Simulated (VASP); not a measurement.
The system is Ir.

```
Ir
1.0
    -1.55546    1.55546    1.55546
     1.55546   -1.55546    1.55546
     1.55546    1.55546   -1.55546
Ir
1
Cartesian
  0.0000 0.0000 0.0000
```

This isn't the form of Ir at room conditions, which is fcc.

Base run:

| Property | Result |
| --- | --- |
| Program | VASP 6.6.1 |
| Functional | r2SCAN |
| Potentials or basis | VASP PAW PBE potentials, release 64 (Ir) |
| Cutoff | 550 eV |
| k mesh | 18 × 18 × 18 |
| Occupations | gaussian, width 0.05 eV |
| Spin | no spin polarisation |

Its results: band gap on the k mesh zero (an odd number of electrons rules out a gap without spin polarisation); pressure -5.0 GPa.

Question: The run is repeated on the same cell with these changes: functional from r2SCAN to PBE; cutoff from 550 eV to 500 eV; k mesh from 18 × 18 × 18 to 10 × 10 × 10. What comes out?

Answer: Band gap on the k mesh zero (an odd number of electrons rules out a gap without spin polarisation); pressure 0.2 GPa.

Several settings changed at once.

Caveats: spin-orbit coupling is left out, which moves the levels of the heavy elements; the cell stands under tension (at least some runs); the PAW data sets were made with another functional, which shifts forces and pressure a little (at least some runs).

Wall-clock times: PBE single point, 4.3 s on one MPI rank of Intel Xeon (Emerald Rapids); r2SCAN single point, 2.8 min on one MPI rank of Intel Xeon 8481C. Launch command: `mpirun -np 1 vasp_std > vasp.out`. This isn't a like-for-like benchmark. The hosts were shared with other jobs, which can slow a run.
